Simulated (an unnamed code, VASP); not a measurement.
## Sb2As in VASP and in the unnamed code

Contents of INCAR:

```
ALGO     = Normal         # electronic algorithm
EDIFF    = 1E-6           # SCF threshold, eV
EDIFFG   = -0.01          # ionic threshold
ENCUT    = 600            # plane-wave cutoff, eV
GGA      = PE             # functional
IBRION   = 2              # ionic algorithm
ISIF     = 3              # what is computed and relaxed
ISMEAR   = 0              # smearing method
LASPH    = T              # aspherical terms in the spheres
LCHARG   = F              # write CHGCAR
LREAL    = F              # projectors in reciprocal space
LWAVE    = F              # write WAVECAR
NELM     = 80             # most SCF steps
NSW      = 100            # ionic steps
PREC     = Accurate       # precision mode
SIGMA    = 0.1            # smearing width, eV
```

File KPOINTS:

```
k-points
0
Gamma
  12 12 12
```

The input POSCAR:

```
Sb2As
1.0
    1.9973449280      1.1531676318      5.7955275623
   -1.9973449280      1.1531676318      5.7955275623
    0.0000000000     -2.3063352637      5.7955275623
Sb As
2 1
Direct
    0.2281944720      0.2281944720      0.2281944720
    0.4417129316      0.4417129316      0.4417129316
    0.9967925964      0.9967925964      0.9967925964
```

Input for the unnamed code:

```yaml
crystal:
  lattice:
    - [1.997344928, 1.1531676318, 5.7955275623]
    - [-1.997344928, 1.1531676318, 5.7955275623]
    - [0.0, -2.3063352637, 5.7955275623]
  atoms:
    - { symbol: Sb, position: [0.228194472, 0.228194472, 0.228194472] }
    - { symbol: Sb, position: [0.4417129316, 0.4417129316, 0.4417129316] }
    - { symbol: As, position: [0.9967925964, 0.9967925964, 0.9967925964] }
basis:
  ecutwfc: 420
kpoints:
  mp_grid: { grid: [12, 12, 12] }
hamiltonian:
  xc: pbe
scf:
  occupations: { method: gaussian, width: 0.1 }
output:
  forces: true
  stress: true
  eigenvalues: true
  write_density: true
  write_potential: true
  elf: true
  volumetric_format: npy
relax:
  adjacent_minimum: "off"
  f_tol: 0.01
  max_steps: 80
  cell: { stress_tol: 0.05 }
```

Alike in both runs: task relaxation of cell and atoms; functional PBE; k mesh 12 × 12 × 12; occupations gaussian, width 0.1 eV; no spin polarisation.

|  | VASP | unnamed code |
| --- | --- | --- |
| version | VASP 6.6.1 | unnamed code |
| potentials or method | VASP PAW PBE potentials, release 64 (Sb, As) | scalar-relativistic, plane waves, PAW |
| plane-wave cutoff (eV) | 600 | 420 |
| valence electrons in the cell | 15 | 45 |

```csv
,VASP,unnamed code,unnamed code less VASP
"gap on the k mesh at the Fermi level, each at its own relaxed structure (eV)",none,none,-
relaxed volume (Å³/atom),26.74,26.77,+0.037
relaxed length of the cell vector where the two differ most in proportion (Å),6.268,6.267,-0.0002
```

A gap of «none» marks a metal or a gap that the smearing closes. VASP's potentials hold 15 valence electrons a cell and the unnamed code's 45, so a difference there can come from the potentials and not from the codes.

Spin-orbit coupling is off throughout.

How long it took:

|  | VASP | unnamed code |
| --- | --- | --- |
| wall time | not given | 74 s |
| run on | 1 core | 1 thread |
| processor | Intel Xeon 8259CL | Intel Xeon 6975P-C (Granite Rapids) |
| launch command | `mpirun -np 1 vasp_std > vasp.out` | `dft run input.yaml --threads 1 --pin off --max-ram 2560MiB --backend cpu --events-out ev --progress --plain --runs-dir out` |

Each run was timed once on a shared host, so it is rough. The unnamed code's time covers its whole relaxation, of 4 steps. The unnamed code was a development build.
